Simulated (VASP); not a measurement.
# Be3Te (Fm-3m) in VASP: notebook, part 2 of 2

VASP 6.6.1.

**3. Relaxation of cell and atoms, PBE**

This run uses another cell than the first one, of 13.88 Å³/atom.

Input file INCAR:

```
SYSTEM = Be3Te
ALGO = Normal
EDIFF = 1E-7
EDIFFG = -0.08
ENCUT = 600
GGA = PE
GGA_COMPAT = .FALSE.
IBRION = 2
ISIF = 3
ISMEAR = 0
LASPH = .TRUE.
LCHARG = .FALSE.
LREAL = .FALSE.
LWAVE = .FALSE.
NELM = 120
NELMIN = 4
NSW = 36
PREC = Accurate
SIGMA = 0.2
```

Input file KPOINTS:

```
k-points
0
G
  6 6 6
  0 0 0
```

Input file POSCAR:

```
Be3Te
1.0
    0.0000000000      3.0277329700      3.0277329700
    3.0277329700      0.0000000000      3.0277329700
    3.0277329700      3.0277329700      0.0000000000
Be Te
3 1
Direct
    0.2500000000      0.2500000000      0.2500000000
    0.7500000000      0.7500000000      0.7500000000
    0.0000000000      0.0000000000      0.0000000000
    0.5000000000      0.5000000000      0.5000000000
```

Potentials or basis: VASP PAW PBE potentials, release 64 (Be, Te).

The run is started by

```console
> cat potpaw_PBE.64/Be/POTCAR potpaw_PBE.64/Te/POTCAR > POTCAR
> mpirun -np 1 vasp_std > vasp.out
```

OUTCAR:

```text
SYSTEM = Be3Te
   EDIFF = 1E-7
   EDIFFG = -0.08
   ENCUT = 600
   GGA = PE
   IBRION = 2
   ISIF = 3
   ISMEAR = 0
   LASPH = .TRUE.
   LREAL = .FALSE.
   NELM = 120
   NELMIN = 4
   NSW = 36
   PREC = Accurate

 ion  position               nearest neighbor table
   1  0.250  0.250  0.250-   4 2.62   4 2.62   4 2.62   4 2.62
   2  0.750  0.750  0.750-   4 2.62   4 2.62   4 2.62   4 2.62
   3  0.000  0.000  0.000-   4 3.03   4 3.03   4 3.03   4 3.03   4 3.03   4 3.03
   4  0.500  0.500  0.500-   1 2.62   1 2.62   1 2.62   2 2.62   2 2.62   2 2.62   2 2.62   1 2.62
                             3 3.03   3 3.03   3 3.03   3 3.03   3 3.03   3 3.03

  LATTYP: Found a face centered cubic cell.
 ALAT       =     6.0554659400

  Lattice vectors:

 A1 = (   0.0000000000,   3.0277329700,   3.0277329700)
 A2 = (   3.0277329700,   0.0000000000,   3.0277329700)
 A3 = (   3.0277329700,   3.0277329700,   0.0000000000)

Analysis of symmetry for initial positions (statically):
=====================================================================
 Subroutine PRICEL returns:
 Original cell was already a primitive cell.

 Routine SETGRP: Setting up the symmetry group for a
 face centered cubic supercell.

 Subroutine GETGRP returns: Found 48 space group operations
 (whereof 48 operations were pure point group operations)
 out of a pool of 48 trial point group operations.

The static configuration has the point symmetry O_h .

Analysis of symmetry for dynamics (positions and initial velocities):
=====================================================================
 Subroutine PRICEL returns:
 Original cell was already a primitive cell.

 Routine SETGRP: Setting up the symmetry group for a
 face centered cubic supercell.

 Subroutine GETGRP returns: Found 48 space group operations
 (whereof 48 operations were pure point group operations)
 out of a pool of 48 trial point group operations.

The dynamic configuration has the point symmetry O_h .

 Subroutine INISYM returns: Found 48 space group operations
 (whereof 48 operations are pure point group operations),
 and found     1 'primitive' translations

----------------------------------------------------------------------------------------

                                     Primitive cell

  volume of cell :      55.5115

  direct lattice vectors                    reciprocal lattice vectors
     0.000000000  3.027732970  3.027732970    -0.165140059  0.165140059  0.165140059
     3.027732970  0.000000000  3.027732970     0.165140059 -0.165140059  0.165140059
     3.027732970  3.027732970  0.000000000     0.165140059  0.165140059 -0.165140059

  length of vectors
     4.281861029  4.281861029  4.281861029     0.286030972  0.286030972  0.286030972

  position of ions in fractional coordinates (direct lattice)
     0.250000000  0.250000000  0.250000000
     0.750000000  0.750000000  0.750000000
     0.000000000  0.000000000  0.000000000
     0.500000000  0.500000000  0.500000000

  ion indices of the primitive-cell ions
   primitive index   ion index
                 1           1
                 2           2
                 3           3
                 4           4
[... 44 lines left out ...]
 -0.333333  0.500000  0.166667     12.000000
   k-points           NKPTS =     16   k-points in BZ     NKDIM =     16   number of bands    NBANDS=     10
   number of dos      NEDOS =    301   number of ions     NIONS =      4
   total plane-waves  NPLWV =  46656
   dimension x,y,z NGX =    36 NGY =   36 NGZ =   36
   dimension x,y,z NGXF=    72 NGYF=   72 NGZF=   72
   ions per type =               3   1
   NGX,Y,Z   is equivalent  to a cutoff of  13.98, 13.98, 13.98 a.u.
   NGXF,Y,Z  is equivalent  to a cutoff of  27.95, 27.95, 27.95 a.u.
 SYSTEM =  Be3Te
   PREC   = accura    normal or accurate (medium, high low for compatibility)
   ISTART =      0    job   : 0-new  1-cont  2-samecut
   ICHARG =      2    charge: 1-file 2-atom 10-const
   ISPIN  =      1    spin polarized calculation?
   LNONCOLLINEAR =      F non collinear calculations
   LSORBIT =      F    spin-orbit coupling
   LASPH  =      T    aspherical Exc in radial PAW
   ENCUT  =  600.0 eV  44.10 Ry    6.64 a.u.   8.55  8.55  8.55*2*pi/ulx,y,z
   NELM   =    120;   NELMIN=  4; NELMDL= -5     # of ELM steps
   EDIFF  = 0.1E-06   stopping-criterion for ELM
   LREAL  =      F    real-space projection
   EDIFFG = -.8E-01   stopping-criterion for IOM
   NSW    =     36    number of steps for IOM
   IBRION =      2    ionic relax: 0-MD 1-quasi-New 2-CG
   NFREE  =      1    steps in history (QN), initial steepest desc. (CG)
   ISIF   =      3    stress and relaxation
   ISYM   =      2    0-nonsym 1-usesym 2-fastsym
   POTIM  = 0.5000    time-step for ionic-motion
   TEBEG  =    0.0;   TEEND  =   0.0 temperature during run
   PSTRESS=    0.0 pullay stress
   NELECT =      12.0000    total number of electrons
   NUPDOWN=      -1.0000    fix difference up-down
   EMIN   =  10.00;   EMAX   =-10.00  energy-range for DOS
   EFERMI =   0.00;   METHOD = LEGACY
   ISMEAR =     0;   SIGMA  =   0.20  broadening in eV -4-tet -1-fermi 0-gaus
   EFERMI_NEDOS =   21; number of points for ismear=-14 and -15
   IALGO  =     38    algorithm
   IMIX   =      4    mixing-type and parameters
     AMIX     =   0.40;   BMIX     =  1.00
     AMIX_MAG =   1.60;   BMIX_MAG =  1.00
  volume/ion in A,a.u.               =      13.88        93.65
  Fermi-wavevector in a.u.,A,eV,Ry     =   0.982519  1.856692 13.134300  0.965344
  Thomas-Fermi vector in A             =   2.113608
   LORBIT       =      0    0 simple, 1 ext, 2 COOP (PROOUT), +10 PAW based schemes
   GGA     = PE    functional components
   LHFCALC =     F    Hartree Fock is set to
   AEXX    =    0.0000 exact exchange contribution
   IVDW    =     0    specifies the selected vdW correction
   LEPSILON=     F    determine dielectric tensor
   LRPA    =     F    only Hartree local field effects (RPA)
 conjugate gradient relaxation of ions
 non-spin polarized calculation
 Gauss-broadening in eV      SIGMA  =   0.20
  energy-cutoff  :      600.00
  volume of cell :       55.51
 maximum number of plane-waves:      1874
 NGX is ok and might be reduce to    36

 number of electron      12.0000000 magnetization

 Free energy of the ion-electron system (eV)
  ---------------------------------------------------
  ext. energy  EPLUGINS =         0.00000000
  ---------------------------------------------------
  free energy    TOTEN  =       -10.41747667 eV

  energy without entropy =      -10.34319282  energy(sigma->0) =      -10.38033475

 E-fermi :   7.7689     XC(G=0): -10.2322

 val. band max:        7.6973728673   @ k =   0.1667   0.0000   0.0000
 cond. band min:       7.8229108575   @ k =   0.5000   0.1667   0.0000
 fundamental gap:      0.1255379902
 Fermi energy:         7.7688504739

 k-point     1 :       0.0000    0.0000    0.0000
  band No.  band energies     occupation
      1      -6.4573      2.00000
      2       4.7450      2.00000
      3       4.7450      2.00000
      4       4.7450      2.00000
      5       5.6149      2.00000
      6       7.3374      1.99772
      7       7.3374      1.99772
      8       7.3374      1.99772
      9       9.3360      0.00000
     10       9.3360      0.00000
[... 183 lines left out ...]
 k-point    16 :      -0.3333    0.5000    0.1667
  band No.  band energies     occupation
      1      -4.8811      2.00000
      2       0.2249      2.00000
      3       1.1807      2.00000
      4       1.3116      2.00000
      5       5.9149      2.00000
      6       7.4176      1.98700
      7       9.2727      0.00000
      8      10.4091      0.00000
      9      12.5159      0.00000
     10      13.2133      0.00000

------------------------ aborting loop because EDIFF is reached ----------------------------------------

  FORCE on cell =-STRESS in cart. coord.  units (eV):
  Direction    XX          YY          ZZ          XY          YZ          ZX
  --------------------------------------------------------------------------------------
  -------------------------------------------------------------------------------------
  Total        0.2204594      0.2204594      0.2204594     -0.0000000      0.0000000      0.0000000
  in kB        6.3629218      6.3629218      6.3629218     -0.0000000      0.0000000      0.0000000
  external PRESSURE =       6.3629218 kB  Pullay stress =       0.0000000 kB

 VOLUME and BASIS-vectors are now :
 -----------------------------------------------------------------------------
  energy-cutoff  :      600.00
  volume of cell :       55.51
      direct lattice vectors                 reciprocal lattice vectors
     0.000000000  3.027732970  3.027732970    -0.165140059  0.165140059  0.165140059
     3.027732970  0.000000000  3.027732970     0.165140059 -0.165140059  0.165140059
     3.027732970  3.027732970  0.000000000     0.165140059  0.165140059 -0.165140059

 POSITION                                       TOTAL-FORCE (eV/Angst)
 -----------------------------------------------------------------------------------
      1.51387      1.51387      1.51387        -0.000000      0.000000     -0.000000
      4.54160      4.54160      4.54160         0.000000     -0.000000      0.000000
      0.00000      0.00000      0.00000         0.000000      0.000000      0.000000
      3.02773      3.02773      3.02773         0.000000      0.000000      0.000000
 -----------------------------------------------------------------------------------
    total drift:                                0.000000      0.000000      0.000000

  FREE ENERGIE OF THE ION-ELECTRON SYSTEM (eV)
  ---------------------------------------------------
  free  energy   TOTEN  =       -10.4174766745 eV

  energy  without entropy=      -10.3431928196  energy(sigma->0) =      -10.38033475

 reached required accuracy - stopping structural energy minimisation
```

Wall time 14 s (1 thread of Intel Xeon 8481C, shared host); peak memory 0.2 GiB.

What came out:

| Item | Value |
| --- | --- |
| Free energy | -10.4175 eV |
| Pressure after relaxing | 0.6 GPa |
| Band gap on the k mesh | zero (bands 6 and 7 overlap by 2.82 eV) |

Final structure:
```yaml
crystal:
  lattice:
    - [0.00000, 3.02773, 3.02773]
    - [3.02773, 0.00000, 3.02773]
    - [3.02773, 3.02773, 0.00000]
  atoms:
    - { symbol: Be, position: [0.25000, 0.25000, 0.25000] }
    - { symbol: Be, position: [0.75000, 0.75000, 0.75000] }
    - { symbol: Be, position: [0.00000, 0.00000, 0.00000] }
    - { symbol: Te, position: [0.50000, 0.50000, 0.50000] }
```

Levels at points of the mesh, in eV from the Fermi level:
```
           k point  band 3  band 4  band 5  band 6  band 7  band 8  band 9  band 10
(0.00, 0.00, 0.00)   -3.02   -3.02   -2.15   -0.43   -0.43   -0.43    1.57     1.57
(0.50, 0.00, 0.00)   -3.92   -3.92   -1.96   -1.16   -1.16    1.17    5.31     5.34
(0.50, 0.50, 0.00)   -5.82   -5.82   -3.64   -1.83    4.37    4.37    5.16     5.16
```

Caveat: the relaxation stopped at its first step, so nothing moved; spin-orbit coupling is left out, which moves the levels of the heavy elements.

The gap in the log of VASP goes by the Fermi energy; the results here count the filled bands.